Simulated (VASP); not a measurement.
## ZnAu: single point with PBEsol

Crystal: ZnAu.

```
CELL_PARAMETERS angstrom
3.12818 0.00000 0.00000
0.00000 3.12818 0.00000
0.00000 0.00000 3.12818
ATOMIC_POSITIONS crystal
Au 0.00000 0.00000 0.00000
Zn 0.50000 0.50000 0.50000
```

```yaml
Program: VASP 6.6.1
Task: single point
Functional: PBEsol
Potentials_or_basis: VASP PAW PBE potentials, release 64 (Au, Zn)
Cutoff: 520 eV
k_mesh: 10 × 10 × 10
Occupations: fermi-dirac, width 0.1 eV
Spin: no spin polarisation
```

| Item | Value |
| --- | --- |
| Pressure | 0.1 GPa |
| Band gap on the k mesh | zero (an odd number of electrons rules out a gap without spin polarisation) |

Levels at points of the mesh, in eV from the Fermi level:
```
           k point  band 9  band 10  band 11  band 12  band 13  band 14
(0.00, 0.00, 0.00)   -3.76    -3.76    -3.76     4.98     4.98     4.98
(0.50, 0.00, 0.00)   -5.00    -5.00    -3.94    -2.39    10.44    11.22
(0.50, 0.50, 0.00)   -4.11    -3.17    -2.10    -2.10     0.87     2.60
(0.50, 0.50, 0.50)   -3.12    -3.12     1.42     3.65     3.74     3.74
```

Run time: 7.1 s on 1 thread of Intel Xeon 8481C, with other jobs on the host, peak memory 0.16 GiB.

Caveat: the PAW data sets were made with another functional, which shifts forces and pressure a little; spin-orbit coupling is left out, which moves the levels of the heavy elements.
